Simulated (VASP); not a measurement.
# BSbH2 in VASP: notebook, part 2 of 2

VASP 6.6.1. The steps go on from the part before.

### 4 Single point, r2SCAN

This run uses another cell than the first one, of 96.48 Å³/atom, 0.925 times its volume.

POSCAR reads:

```
BSbH2
1.0
    3.7316309718      0.0000000000      0.0000000000
   -1.8658154859      3.2316872191      0.0000000000
    0.0000000000      0.0000000000     32.0000000000
B Sb H
1 1 2
Direct
    0.3333333333      0.6666666667      0.5096137039
    0.6666666667      0.3333333333      0.4897426182
    0.3333333333      0.6666666667      0.5473319649
    0.6666666667      0.3333333333      0.4361242131
```

INCAR.step1 reads:

```
  ALGO = Normal
  DIPOL = 0.5 0.5 0.496
  EDIFF = 1E-5
  ENCUT = 460
  GGA = PE
  GGA_COMPAT = False
  IDIPOL = 3
  ISMEAR = 0
  LASPH = True
  LCHARG = False
  LDIPOL = True
  LREAL = False
  LWAVE = True
  NBANDS = 13
  NELM = 120
  NELMDL = -8
  PREC = Accurate
  SIGMA = 0.02
```

INCAR.step2 reads:

```
  ALGO = Normal
  DIPOL = 0.5 0.5 0.496
  EDIFF = 1E-6
  ENCUT = 460
  GGA_COMPAT = False
  IDIPOL = 3
  ISIF = 2
  ISMEAR = 0
  ISTART = 1
  LASPH = True
  LCHARG = True
  LDIPOL = True
  LELF = True
  LMIXTAU = True
  LREAL = False
  LVACPOTAV = True
  LVHAR = True
  LWAVE = False
  METAGGA = R2SCAN
  NBANDS = 13
  NELM = 120
  PREC = Accurate
  SIGMA = 0.02
```

KPOINTS reads:

```
k-points
0
Gamma
  9 9 1
```

Potentials or basis: VASP PAW PBE potentials, release 64 (B, Sb, H).

Command:

```console
$ cat potpaw_PBE.64/B/POTCAR potpaw_PBE.64/Sb/POTCAR potpaw_PBE.64/H/POTCAR > POTCAR
$ cp INCAR.step1 INCAR
$ mpirun -np 1 vasp_std > vasp.out
$ cp INCAR.step2 INCAR
$ mpirun -np 1 vasp_std > vasp.out
```

OUTCAR:

```text
EDIFF = 1E-6
   ENCUT = 460
   ISIF = 2
   ISMEAR = 0
   ISTART = 1
   LASPH = True
   LREAL = False
   METAGGA = R2SCAN
   NELM = 120
   PREC = Accurate

 ion  position               nearest neighbor table
   1  0.333  0.667  0.510-   3 1.21   2 2.25   2 2.25   2 2.25
   2  0.667  0.333  0.490-   4 1.72   1 2.25   1 2.25   1 2.25
   3  0.333  0.667  0.547-   1 1.21
   4  0.667  0.333  0.436-   2 1.72

  LATTYP: Found a hexagonal cell.
 ALAT       =     3.7316309718
 C/A-ratio  =     8.5753388376

  Lattice vectors:

 A1 = (   3.7316309718,   0.0000000000,   0.0000000000)
 A2 = (  -1.8658154859,   3.2316872191,   0.0000000000)
 A3 = (   0.0000000000,   0.0000000000,  32.0000000000)

Analysis of symmetry for initial positions (statically):
=====================================================================
 Subroutine PRICEL returns:
 Original cell was already a primitive cell.

 Routine SETGRP: Setting up the symmetry group for a
 hexagonal supercell.

 Subroutine GETGRP returns: Found  6 space group operations
 (whereof  6 operations were pure point group operations)
 out of a pool of 24 trial point group operations.

The static configuration has the point symmetry C_3v.

Analysis of symmetry for dynamics (positions and initial velocities):
=====================================================================
 Subroutine PRICEL returns:
 Original cell was already a primitive cell.

 Routine SETGRP: Setting up the symmetry group for a
 hexagonal supercell.

 Subroutine GETGRP returns: Found  6 space group operations
 (whereof  6 operations were pure point group operations)
 out of a pool of 24 trial point group operations.

The dynamic configuration has the point symmetry C_3v.

 Subroutine INISYM returns: Found  6 space group operations
 (whereof  6 operations are pure point group operations),
 and found     1 'primitive' translations

----------------------------------------------------------------------------------------

[... 124 lines left out ...]
 dipolmoment           0.000000      0.000000      0.023670 electrons x Angstroem

 Free energy of the ion-electron system (eV)
  ---------------------------------------------------
  ext. energy  EPLUGINS =         0.00000000
  ---------------------------------------------------
  free energy    TOTEN  =       -39.27785812 eV

  energy without entropy =      -39.27785812  energy(sigma->0) =      -39.27785812

 E-fermi :  -3.6124     XC(G=0):  -1.4819

 val. band max:       -3.7282326631   @ k =   0.0000   0.0000   0.0000
 cond. band min:      -0.7909385402   @ k =   0.0000   0.0000   0.0000
 fundamental gap:      2.9372941229
 Fermi energy:        -3.6124213224

 k-point     1 :       0.0000    0.0000    0.0000
  band No.  band energies     occupation
      1     -16.0877      2.00000
      2     -10.4969      2.00000
      3      -6.4338      2.00000
      4      -3.7282      2.00000
      5      -3.7282      2.00000
      6      -0.7909      0.00000
      7       0.5996      0.00000
      8       1.1283      0.00000
      9       1.2377      0.00000
     10       1.2377      0.00000
     11       1.3519      0.00000
     12       1.4802      0.00000
     13       1.9115      0.00000
[... 162 lines left out ...]
  band No.  band energies     occupation
      1     -13.2031      2.00000
      2     -11.6876      2.00000
      3      -7.9985      2.00000
      4      -7.5070      2.00000
      5      -7.0371      2.00000
      6       0.9161      0.00000
      7       1.0276      0.00000
      8       2.4776      0.00000
      9       3.5913      0.00000
     10       4.6846      0.00000
     11       5.1769      0.00000
     12       5.6497      0.00000
     13       5.6542      0.00000

------------------------ aborting loop because EDIFF is reached ----------------------------------------

 vacuum level on the upper side and lower side of the slab       (xc-potential included)         0.103        -0.130

  FORCE on cell =-STRESS in cart. coord.  units (eV):
  Direction    XX          YY          ZZ          XY          YZ          ZX
  --------------------------------------------------------------------------------------
  -------------------------------------------------------------------------------------
  Total        0.0758329      0.0758329     -0.3275208      0.0000000      0.0000000      0.0000000
  in kB        0.3148403      0.3148403     -1.3597887      0.0000000      0.0000000      0.0000000
  external PRESSURE =      -0.2433694 kB  Pullay stress =       0.0000000 kB

 VOLUME and BASIS-vectors are now :
 -----------------------------------------------------------------------------
  energy-cutoff  :      460.00
  volume of cell :      385.90
      direct lattice vectors                 reciprocal lattice vectors
     3.731630972  0.000000000  0.000000000     0.267979339  0.154717943  0.000000000
    -1.865815486  3.231687219  0.000000000     0.000000000  0.309435887  0.000000000
     0.000000000  0.000000000 32.000000000     0.000000000  0.000000000  0.031250000

 POSITION                                       TOTAL-FORCE (eV/Angst)
 -----------------------------------------------------------------------------------
     -0.00000      2.15446     16.30764         0.000000      0.000000      0.100624
      1.86582      1.07723     15.67176        -0.000000      0.000000     -0.059924
     -0.00000      2.15446     17.51462         0.000000     -0.000000     -0.111298
      1.86582      1.07723     13.95597         0.000000     -0.000000      0.070599
 -----------------------------------------------------------------------------------
    total drift:                                0.000001     -0.000001     -0.001105

  FREE ENERGIE OF THE ION-ELECTRON SYSTEM (eV)
  ---------------------------------------------------
  free  energy   TOTEN  =       -39.2778581235 eV

  energy  without entropy=      -39.2778581235  energy(sigma->0) =      -39.27785812

 vacuum level on the upper side and lower side of the slab         1.339         0.984
```

OUTCAR.step1:

```text
EDIFF = 1E-5
   ENCUT = 460
   GGA = PE
   ISMEAR = 0
   LASPH = True
   LREAL = False
   NELM = 120
   NELMDL = -8
   PREC = Accurate

[... 409 lines left out ...]
      1.86582      1.07723     13.95597        -0.000000     -0.000000     -0.120509
 -----------------------------------------------------------------------------------
    total drift:                               -0.000000     -0.000000     -0.000432

  FREE ENERGIE OF THE ION-ELECTRON SYSTEM (eV)
  ---------------------------------------------------
  free  energy   TOTEN  =       -16.8938317006 eV

  energy  without entropy=      -16.8938317006  energy(sigma->0) =      -16.89383170

 vacuum level on the upper side and lower side of the slab         1.260         0.891
```

OSZICAR.step1:

```text
N       E                     dE             d eps       ncg     rms          rms(c)
DAV:   1     0.540652252649E+02    0.54065E+02   -0.24356E+03   312   0.422E+02
DAV:   2    -0.110354512829E+02   -0.65101E+02   -0.56612E+02   451   0.858E+01
DAV:   3    -0.185785598509E+02   -0.75431E+01   -0.74950E+01   427   0.389E+01
[... 15 lines left out ...]
DAV:  19    -0.168936162015E+02   -0.12568E-03   -0.42528E-06   448   0.103E-02    0.395E-03
DAV:  20    -0.168937770782E+02   -0.16088E-03   -0.11806E-05   368   0.118E-02    0.178E-03
DAV:  21    -0.168937931918E+02   -0.16114E-04   -0.51255E-07   482   0.334E-03    0.127E-03
DAV:  22    -0.168938276719E+02   -0.34480E-04   -0.18329E-06   360   0.404E-03    0.779E-04
DAV:  23    -0.168938317006E+02   -0.40287E-05   -0.58770E-08   466   0.980E-04
   1 F= -.16893832E+02 E0= -.16893832E+02  d E =-.940494E-22
```

Run time: 5 min. Hardware: 1 thread of Intel Xeon 6975P-C (Granite Rapids), shared host; peak memory 0.5 GiB.

Results:

| Quantity | Value |
| --- | --- |
| Free energy | -39.2779 eV |
| Largest force | 0.111 eV/Å |
| Band gap on the k mesh | 2.94 eV, direct |
| Ionisation potential of the upper face | 5.07 eV |

Forces in eV/Å, atoms in the order of the input:
```
B    0.000  0.000  0.101
Sb   0.000  0.000 -0.060
H    0.000  0.000 -0.111
H    0.000  0.000  0.071
```

Caveat: the PAW data sets were made with another functional, which shifts forces and pressure a little; spin-orbit coupling is left out, which moves the levels of the heavy elements.

### 5 Overview

| level | cell | cutoff (eV) | gap on the mesh (eV) | largest force (eV/Å) |
| --- | --- | --- | --- | --- |
| PBE+D3(BJ) | a = 3.881, b = 3.881, c = 32.000 Å, angles 90.0, 90.0, 120.0°, 4 atoms | 420 | 2.07 | 0.09 |
| PBE+D3(BJ) | a = 3.993, b = 3.993, c = 32.000 Å, angles 90.0, 90.0, 120.0°, 4 atoms | 420 | 1.64 | 0.09 |
| r2SCAN | a = 3.732, b = 3.732, c = 32.000 Å, angles 90.0, 90.0, 120.0°, 4 atoms | 460 | 2.94 | 0.11 |

Alike in all rows: task single point; potentials or basis VASP PAW PBE potentials, release 64 (B, Sb, H); no spin polarisation; k mesh 9 × 9 × 1; smearing gaussian 0.02 eV.

Caveats: spin-orbit coupling is left out, which moves the levels of the heavy elements; the PAW data sets were made with another functional, which shifts forces and pressure a little (some runs).

Absolute energies hang on the potentials; compare differences alone.
